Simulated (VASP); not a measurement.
Wanted: the native input for a VASP 6.6.1 run.

```yaml
Task: single point
Functional: PBE
Potentials_or_basis: VASP PAW PBE potentials, release 64 (Ti_sv, O)
Cutoff: 520 eV
k_mesh: 6 × 6 × 6
Occupations: gaussian, width 0.05 eV
Spin: no spin polarisation
Hubbard_terms: Ti d U = 4.0 eV
Dipole_correction: no
Further_INCAR_settings: ALGO = Normal; EDIFF = 1e-06; NBANDS = 33
```

The structure of TiO2 lies in POSCAR:

```
TiO2
1.0
    2.6701204572     -2.6701946565     -0.0199245427
    2.6701204572      2.6701946565     -0.0199245427
   -2.6338973555      0.0000000000      4.8568563500
Ti O
2 4
Direct
    0.1250069486      0.8749930514      0.2500000000
    0.8749930514      0.1250069486      0.7500000000
    0.3148847788      0.0649080541      0.6297792795
    0.6851152212      0.9350919459      0.3702207205
    0.9350919459      0.6851152212      0.8702207205
    0.0649080541      0.3148847788      0.1297792795
```

This cell differs from its parent crystal: atoms shifted along a free coordinate.

The input as run:

INCAR

```
SYSTEM = TiO2
PREC = Accurate
ENCUT = 520
EDIFF = 1E-6
ISMEAR = 0
SIGMA = 0.05
LREAL = .FALSE.
LASPH = .TRUE.
NELM = 150
ALGO = Normal
ISIF = 2
LWAVE = .FALSE.
LCHARG = .FALSE.
LMAXMIX = 4
LDAU = .TRUE.
LDAUTYPE = 2
LDAUL = 2 -1
LDAUU = 4 0
LDAUJ = 0 0
LDAUPRINT = 1
GGA = PE
NBANDS = 33
```

KPOINTS

```
Automatic mesh
0
G
  6 6 6
  0 0 0
```

Potentials or basis: VASP PAW PBE potentials, release 64 (Ti_sv, O).

Command:

```bash
$ cat potpaw_PBE.64/Ti_sv/POTCAR potpaw_PBE.64/O/POTCAR > POTCAR
$ mpirun -np 1 vasp_std > vasp.out
```

Results of the run:

| Item | Value |
| --- | --- |
| Pressure | 25.4 GPa |
| Largest force | 4.017 eV/Å |
| Band gap on the k mesh | 2.84 eV (least direct gap 3.08 eV) |

Caveat: the cell differs from its parent crystal (atoms shifted along a free coordinate); the stress differs along the axes, from 12 to 52 GPa; forces of over 1 eV/Å act on the atoms, so gaps and moduli don't describe the material at rest.

It took 2.3 min on 1 thread of Intel Xeon 8481C, with other jobs on the host, peak memory 0.25 GiB.
